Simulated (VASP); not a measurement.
Write the native input for VASP 6.6.1 that does the following.

- Task: single point
- Functional: PBE
- Potentials or basis: VASP PAW PBE potentials, release 64 (Ta_pv, Al)
- Cutoff: 400 eV
- k mesh: 8 × 8 × 8
- Occupations: gaussian, width 0.1 eV
- Spin: no spin polarisation
- Dipole correction: no
- k mesh for the DOS: 12 × 12 × 12
- Occupations for the DOS: tetrahedron
- Further INCAR settings: ALGO = Normal; EDIFF = 1e-06

TaAl4:

```
CELL_PARAMETERS angstrom
5.07562 0.00000 0.00000
0.00000 5.07562 0.00000
0.00000 0.00000 5.07562
ATOMIC_POSITIONS crystal
Ta 0.50000 0.50000 0.50000
Al 0.00000 0.50000 0.50000
Al 0.50000 0.00000 0.50000
Al 0.50000 0.50000 0.00000
Al 0.00000 0.00000 0.00000
```

These files were run (other wordings do the same):

POSCAR

```
TaAl4
1.0
    5.0756230654      0.0000000000      0.0000000000
    0.0000000000      5.0756230654      0.0000000000
    0.0000000000      0.0000000000      5.0756230654
Ta Al
1 4
Direct
    0.5000000000      0.5000000000      0.5000000000
    0.0000000000      0.5000000000      0.5000000000
    0.5000000000      0.0000000000      0.5000000000
    0.5000000000      0.5000000000      0.0000000000
    0.0000000000      0.0000000000      0.0000000000
```

INCAR.step1

```
SYSTEM = TaAl4
ALGO = Normal
EDIFF = 1E-6
ENCUT = 400
GGA = PE
GGA_COMPAT = .FALSE.
ISIF = 2
ISMEAR = 0
LASPH = .TRUE.
LCHARG = .TRUE.
LMAXMIX = 4
LORBIT = 11
LREAL = .FALSE.
LWAVE = .FALSE.
NBANDS = 20
NEDOS = 2001
NELM = 120
PREC = Accurate
SIGMA = 0.1
```

KPOINTS.step1

```
k-points
0
G
  8 8 8
  0 0 0
```

INCAR.step2

```
SYSTEM = TaAl4
ALGO = Normal
EDIFF = 1E-6
ENCUT = 400
GGA = PE
GGA_COMPAT = .FALSE.
ICHARG = 11
ISIF = 2
ISMEAR = -5
LASPH = .TRUE.
LCHARG = .FALSE.
LMAXMIX = 4
LORBIT = 10
LREAL = .FALSE.
LWAVE = .FALSE.
NEDOS = 2001
NELM = 120
PREC = Accurate
SIGMA = 0.1
```

KPOINTS.step2

```
k-points
0
G
  12 12 12
  0 0 0
```

Potentials or basis: VASP PAW PBE potentials, release 64 (Ta_pv, Al).

Command:

```sh
$ cat potpaw_PBE.64/Ta_pv/POTCAR potpaw_PBE.64/Al/POTCAR > POTCAR
$ cp INCAR.step1 INCAR
$ cp KPOINTS.step1 KPOINTS
$ mpirun -np 1 vasp_std > vasp.out
$ cp INCAR.step2 INCAR
$ cp KPOINTS.step2 KPOINTS
$ mpirun -np 1 vasp_std > vasp.out
```

Results of the run:

The valence electrons inside the program's atomic spheres are Ta 9.12; Al 0.81, 0.72 (each value once).

Wall time 3.7 min on 1 thread of Intel Xeon 8481C, on a shared host, peak memory 0.26 GiB.
